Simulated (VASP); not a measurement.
Write the native input for VASP 6.6.1 that does the following.

| Quantity | Value |
| --- | --- |
| Task | single point |
| Functional | PBE |
| Potentials or basis | VASP PAW PBE potentials, release 64 (Si, Bi_d) |
| Cutoff | 520 eV |
| k mesh | 18 × 18 × 18 |
| Occupations | gaussian, width 0.1 eV |
| Spin | no spin polarisation |
| Dipole correction | no |
| Further INCAR settings | ALGO = Fast; EDIFF = 1e-06; NBANDS = 18 |

The structure of Si2Bi lies in POSCAR:

```
Si2Bi
1.0
   -1.6888972579      1.6888972579      6.2981738386
    1.6888972579     -1.6888972579      6.2981738386
    1.6888972579      1.6888972579     -6.2981738386
Si Bi
2 1
Direct
    0.2719468467      0.2719468467      0.0000000000
    0.7280531533      0.7280531533      0.0000000000
    0.5000000000      0.5000000000      0.0000000000
```

The cell was generated, and may not be a known phase.

These files were run (other wordings do the same):

INCAR

```
SYSTEM = Si2Bi
PREC     = Accurate       ! precision mode
ENCUT    = 520            ! plane-wave cutoff, eV
EDIFF    = 1E-6           ! SCF threshold, eV
ISMEAR   = 0              ! smearing method
SIGMA    = 0.1            ! smearing width, eV
LREAL    = .False.        ! projectors in reciprocal space
LASPH    = .True.         ! aspherical terms in the spheres
NELM     = 60             ! most SCF steps
ALGO     = Fast           ! electronic algorithm
ISIF     = 2              ! what is computed and relaxed
LWAVE    = .False.        ! write WAVECAR
LCHARG   = .False.        ! write CHGCAR
GGA      = PE             ! functional
NBANDS   = 18             ! bands
```

KPOINTS

```
regular mesh
0
Gamma
  18 18 18
  0 0 0
```

Potentials or basis: VASP PAW PBE potentials, release 64 (Si, Bi_d).

The run is started by

```bash
$ cat potpaw_PBE.64/Si/POTCAR potpaw_PBE.64/Bi_d/POTCAR > POTCAR
$ mpirun -np 1 vasp_std > vasp.out
```

It gave:

| Property | Result |
| --- | --- |
| Pressure | -0.1 GPa |
| Band gap on the k mesh | zero (an odd number of electrons rules out a gap without spin polarisation) |

Caveat: spin-orbit coupling is left out, which moves the levels of the heavy elements; an odd number of electrons without spin polarisation forces a metal; a magnetic or distorted state may lie lower.

It took 27 min on 1 thread of Oxide Virtual Turin-like Processor, with other jobs on the host, peak memory 0.76 GiB.
